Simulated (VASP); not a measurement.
# RuSe (Imm2) in VASP: a series of runs

Runs on RuSe. Level: r2SCAN. Tasks: single point.

Everything below comes from runs of VASP 6.6.1. Logs are shortened: lines on timing, memory, paths and dates and some standing lists are left out, and cuts for length are marked.

### 1 The cell of the first run

It takes space group Imm2 (No. 44, orthorhombic). The conventional cell has a = 3.864 Å, b = 3.864 Å, c = 5.465 Å, α = 90.00°, β = 90.00°, γ = 90.00°. Ru (site symmetry mm2) has 4 Se at 2.35 to 2.38 Å within 3.1 Å. Within 3.1 Å of Se (site symmetry mm2) lie 4 Ru at 2.35 to 2.38 Å.

### 2 Single point, r2SCAN (atom 1 (Ru) moved 0.02 Å along x)

Input file POSCAR:

```
RuSe
1.0
    0.0000000000      2.7324236492      2.7324236492
    2.7324236492      0.0000000000      2.7324236492
    2.7324236492      2.7324236492      0.0000000000
Ru Se
1 1
Direct
   -0.0036597546      0.0036597546      0.0036597546
    0.2500000000      0.2500000000      0.2500000000
```

Input file INCAR.step1:

```
SYSTEM = RuSe
  PREC = Accurate
  ENCUT = 520
  ISMEAR = 0
  SIGMA = 0.05
  LREAL = .False.
  LASPH = .True.
  NELM = 80
  NBANDS = 17
  GGA = PE
  ALGO = Normal
  EDIFF = 1E-4
  LWAVE = .True.
  LCHARG = .False.
```

Input file INCAR.step2:

```
SYSTEM = RuSe
  PREC = Accurate
  ENCUT = 520
  EDIFF = 1E-6
  ISMEAR = 0
  SIGMA = 0.05
  LREAL = .False.
  LASPH = .True.
  NELM = 80
  ALGO = Normal
  ISIF = 2
  LWAVE = .False.
  LCHARG = .False.
  METAGGA = R2SCAN
  LMIXTAU = .True.
  NBANDS = 17
  ISTART = 1
```

Input file KPOINTS:

```
Automatic mesh
0
Gamma
  10 10 10
  0 0 0
```

Potentials or basis: VASP PAW PBE potentials, release 64 (Ru_pv, Se).

Launch:

```console
cat potpaw_PBE.64/Ru_pv/POTCAR potpaw_PBE.64/Se/POTCAR > POTCAR
cp INCAR.step1 INCAR
mpirun -np 1 vasp_std > vasp.out
cp INCAR.step2 INCAR
mpirun -np 1 vasp_std > vasp.out
```

OUTCAR:

```text
SYSTEM = RuSe
   PREC = Accurate
   ENCUT = 520
   EDIFF = 1E-6
   ISMEAR = 0
   LREAL = .False.
   LASPH = .True.
   NELM = 80
   ISIF = 2
   METAGGA = R2SCAN
   ISTART = 1

 ion  position               nearest neighbor table
   1  0.996  0.004  0.004-   2 2.35   2 2.35   2 2.38   2 2.38
   2  0.250  0.250  0.250-   1 2.35   1 2.35   1 2.38   1 2.38

  LATTYP: Found a face centered cubic cell.
 ALAT       =     5.4648472984

  Lattice vectors:

 A1 = (   0.0000000000,   2.7324236492,   2.7324236492)
 A2 = (   2.7324236492,   0.0000000000,   2.7324236492)
 A3 = (   2.7324236492,   2.7324236492,   0.0000000000)

Analysis of symmetry for initial positions (statically):
=====================================================================
 Subroutine PRICEL returns:
 Original cell was already a primitive cell.

 Routine SETGRP: Setting up the symmetry group for a
 face centered cubic supercell.

 Subroutine GETGRP returns: Found  4 space group operations
 (whereof  4 operations were pure point group operations)
 out of a pool of 48 trial point group operations.

The static configuration has the point symmetry C_2v.

Analysis of symmetry for dynamics (positions and initial velocities):
=====================================================================
 Subroutine PRICEL returns:
 Original cell was already a primitive cell.

 Routine SETGRP: Setting up the symmetry group for a
 face centered cubic supercell.

 Subroutine GETGRP returns: Found  4 space group operations
 (whereof  4 operations were pure point group operations)
 out of a pool of 48 trial point group operations.

The dynamic configuration has the point symmetry C_2v.

 Subroutine INISYM returns: Found  4 space group operations
 (whereof  4 operations are pure point group operations),
 and found     1 'primitive' translations

----------------------------------------------------------------------------------------

                                     Primitive cell

  volume of cell :      40.8013

  direct lattice vectors                    reciprocal lattice vectors
     0.000000000  2.732423649  2.732423649    -0.182987730  0.182987730  0.182987730
     2.732423649  0.000000000  2.732423649     0.182987730 -0.182987730  0.182987730
     2.732423649  2.732423649  0.000000000     0.182987730  0.182987730 -0.182987730

  length of vectors
     3.864230583  3.864230583  3.864230583     0.316944045  0.316944045  0.316944045

  position of ions in fractional coordinates (direct lattice)
     0.996340245  0.003659755  0.003659755
[... 74 lines left out ...]
   LSORBIT =      F    spin-orbit coupling
   LASPH  =      T    aspherical Exc in radial PAW
   ENCUT  =  520.0 eV  38.22 Ry    6.18 a.u.   7.18  7.18  7.18*2*pi/ulx,y,z
   NELM   =     80;   NELMIN=  2; NELMDL=  0     # of ELM steps
   EDIFF  = 0.1E-05   stopping-criterion for ELM
   LREAL  =      F    real-space projection
   EDIFFG = 0.1E-04   stopping-criterion for IOM
   NSW    =      0    number of steps for IOM
   IBRION =     -1    ionic relax: 0-MD 1-quasi-New 2-CG
   NFREE  =      0    steps in history (QN), initial steepest desc. (CG)
   ISIF   =      2    stress and relaxation
   ISYM   =      2    0-nonsym 1-usesym 2-fastsym
   POTIM  = 0.5000    time-step for ionic-motion
   TEBEG  =    0.0;   TEEND  =   0.0 temperature during run
   PSTRESS=    0.0 pullay stress
   NELECT =      20.0000    total number of electrons
   NUPDOWN=      -1.0000    fix difference up-down
   EMIN   =  10.00;   EMAX   =-10.00  energy-range for DOS
   EFERMI =   0.00;   METHOD = LEGACY
   ISMEAR =     0;   SIGMA  =   0.05  broadening in eV -4-tet -1-fermi 0-gaus
   EFERMI_NEDOS =   21; number of points for ismear=-14 and -15
   IALGO  =     38    algorithm
   IMIX   =      4    mixing-type and parameters
     AMIX     =   0.40;   BMIX     =  1.00
     AMIX_MAG =   1.60;   BMIX_MAG =  1.00
  volume/ion in A,a.u.               =      20.40       137.67
  Fermi-wavevector in a.u.,A,eV,Ry     =   1.290803  2.439265 22.669669  1.666174
  Thomas-Fermi vector in A             =   2.422613
   LORBIT       =      0    0 simple, 1 ext, 2 COOP (PROOUT), +10 PAW based schemes
   METAGGA = R2SCAN    functional components
   LHFCALC =     F    Hartree Fock is set to
   AEXX    =    0.0000 exact exchange contribution
   IVDW    =     0    specifies the selected vdW correction
   LEPSILON=     F    determine dielectric tensor
   LRPA    =     F    only Hartree local field effects (RPA)
 non-spin polarized calculation
 Gauss-broadening in eV      SIGMA  =   0.05
  energy-cutoff  :      520.00
  volume of cell :       40.80
 maximum number of plane-waves:      1113
 NGX is ok and might be reduce to    30
   NGX = 15   NGY = 15   NGZ = 15

 number of electron      20.0000001 magnetization

 Free energy of the ion-electron system (eV)
  ---------------------------------------------------
  ext. energy  EPLUGINS =         0.00000000
  ---------------------------------------------------
  free energy    TOTEN  =       -39.57326563 eV

  energy without entropy =      -39.57112987  energy(sigma->0) =      -39.57219775

 E-fermi :   6.5277     XC(G=0): -11.3299

 val. band max:        6.5257848370   @ k =  -0.3000  -0.2000  -0.4000
 cond. band min:       6.5282645332   @ k =   0.0000  -0.4000   0.4000
 fundamental gap:      0.0024796961
 Fermi energy:         6.5276900640

 k-point     1 :       0.0000    0.0000    0.0000
  band No.  band energies     occupation
      1     -37.4868      2.00000
      2     -37.4704      2.00000
      3     -37.4537      2.00000
      4      -9.2738      2.00000
      5       0.7672      2.00000
      6       0.8059      2.00000
[... 457 lines left out ...]
      4      -8.5851      2.00000
      5       0.2833      2.00000
      6       1.1017      2.00000
[... 9 lines left out ...]
     16      15.7754      0.00000
     17      16.1597      0.00000

 [... further k-points ...]
[... 5 lines left out ...]
  --------------------------------------------------------------------------------------
  -------------------------------------------------------------------------------------
  Total        0.0106973      0.0342769      0.0342769      0.0000000      0.2719571      0.0000000
  in kB        0.4200613      1.3459787      1.3459787      0.0000000     10.6791566      0.0000000
  external PRESSURE =       1.0373396 kB  Pullay stress =       0.0000000 kB

 VOLUME and BASIS-vectors are now :
 -----------------------------------------------------------------------------
  energy-cutoff  :      520.00
  volume of cell :       40.80
      direct lattice vectors                 reciprocal lattice vectors
     0.000000000  2.732423649  2.732423649    -0.182987730  0.182987730  0.182987730
     2.732423649  0.000000000  2.732423649     0.182987730 -0.182987730  0.182987730
     2.732423649  2.732423649  0.000000000     0.182987730  0.182987730 -0.182987730

 POSITION                                       TOTAL-FORCE (eV/Angst)
 -----------------------------------------------------------------------------------
      0.02000      2.73242      2.73242        -0.243395      0.000000      0.000000
      1.36621      1.36621      1.36621         0.243395     -0.000000     -0.000000
 -----------------------------------------------------------------------------------
    total drift:                               -0.000121      0.000000      0.000000

  FREE ENERGIE OF THE ION-ELECTRON SYSTEM (eV)
  ---------------------------------------------------
  free  energy   TOTEN  =       -39.5732656259 eV

  energy  without entropy=      -39.5711298709  energy(sigma->0) =      -39.57219775
```

OUTCAR.step1:

```text
SYSTEM = RuSe
   PREC = Accurate
   ENCUT = 520
   ISMEAR = 0
   LREAL = .False.
   LASPH = .True.
[... 702 lines left out ...]
      0.02000      2.73242      2.73242        -0.241830     -0.000000     -0.000000
      1.36621      1.36621      1.36621         0.241830      0.000000      0.000000
 -----------------------------------------------------------------------------------
    total drift:                                0.000005     -0.000000     -0.000000

  FREE ENERGIE OF THE ION-ELECTRON SYSTEM (eV)
  ---------------------------------------------------
  free  energy   TOTEN  =       -12.4139371076 eV

  energy  without entropy=      -12.4116986260  energy(sigma->0) =      -12.41281787
```

Wall time 4.4 min (1 thread of Intel Xeon 6975P-C (Granite Rapids), shared host); peak memory 0.26 GiB.

What came out:

- Free energy: -39.5733 eV
- Pressure: 0.1 GPa
- Largest force: 0.243 eV/Å
- Band gap on the k mesh: zero (band 10 reaches 8.96 eV, above the bottom of band 11 at 6.06 eV)

Forces on the atoms (eV/Å):
```
Ru  -0.243  0.000  0.000
Se   0.243  0.000  0.000
```

Caveat: the cell differs from its parent crystal (atom 1 (Ru) moved 0.02 Å along x); the PAW data sets were made with another functional, which shifts forces and pressure a little.

### 3 Single point, r2SCAN

Input file POSCAR:

```
RuSe
1.0
    0.0409863547      2.7324236492      2.7324236492
    2.7734100039      0.0000000000      2.7734100039
    2.7324236492      2.7324236492      0.0409863547
Ru Se
1 1
Direct
    0.0000000000      0.0000000000      0.0000000000
    0.2500000000      0.2500000000      0.2500000000
```

Input file INCAR.step1:

```
SYSTEM = RuSe
PREC = Accurate ; ENCUT = 520
ISMEAR = 0 ; SIGMA = 0.05
LREAL = .FALSE. ; LASPH = .TRUE.
NELM = 100 ; NBANDS = 17
GGA = PE ; ALGO = Normal
EDIFF = 1E-4 ; LWAVE = .TRUE.
LCHARG = .FALSE.
```

Input file INCAR.step2:

```
SYSTEM = RuSe
PREC = Accurate ; ENCUT = 520
EDIFF = 1E-7 ; ISMEAR = 0
SIGMA = 0.05 ; LREAL = .FALSE.
LASPH = .TRUE. ; NELM = 100
ALGO = Normal ; ISIF = 2
LWAVE = .FALSE. ; LCHARG = .FALSE.
METAGGA = R2SCAN ; LMIXTAU = .TRUE.
NBANDS = 17 ; ISTART = 1
```

Input file KPOINTS:

```
regular mesh
0
G
  10 10 10
  0 0 0
```

Potentials or basis: VASP PAW PBE potentials, release 64 (Ru_pv, Se).

Launch:

```console
cat potpaw_PBE.64/Ru_pv/POTCAR potpaw_PBE.64/Se/POTCAR > POTCAR
cp INCAR.step1 INCAR
mpirun -np 1 vasp_std > vasp.out
cp INCAR.step2 INCAR
mpirun -np 1 vasp_std > vasp.out
```

Run time: 4.5 min. Hardware: 1 thread of Intel Xeon 6975P-C (Granite Rapids), shared host; peak memory 0.26 GiB.

Results (log left out):

```
Free energy            : -39.5685 eV
Pressure               : 0.2 GPa
Largest force          : 0.433 eV/Å
Band gap on the k mesh : zero (band 10 reaches 8.96 eV, above the bottom of band 11 at 5.96 eV)
```

Forces on the atoms (eV/Å):
```
Ru   0.000  0.433  0.000
Se   0.000 -0.433  0.000
```

Stress tensor (GPa, compression positive):
```
 0.23  0.00 -1.89
 0.00  0.28  0.00
-1.89  0.00  0.23
```

Levels at points of the mesh, in eV from the Fermi level:
```
           k point  band 8  band 9  band 10  band 11  band 12  band 13
(0.00, 0.00, 0.00)   -1.99   -1.98     2.29     3.61     3.65     3.71
(0.50, 0.00, 0.00)   -1.70   -1.68    -1.28     1.48     1.62     4.46
(0.00, 0.50, 0.00)   -1.72   -1.69    -1.25     1.63     1.77     4.59
(0.50, 0.50, 0.00)   -2.26   -1.36    -1.04    -0.43    -0.42     5.67
(0.50, 0.00, 0.50)   -2.26   -1.36    -1.04    -0.58    -0.26     5.63
```

Caveat: the PAW data sets were made with another functional, which shifts forces and pressure a little.
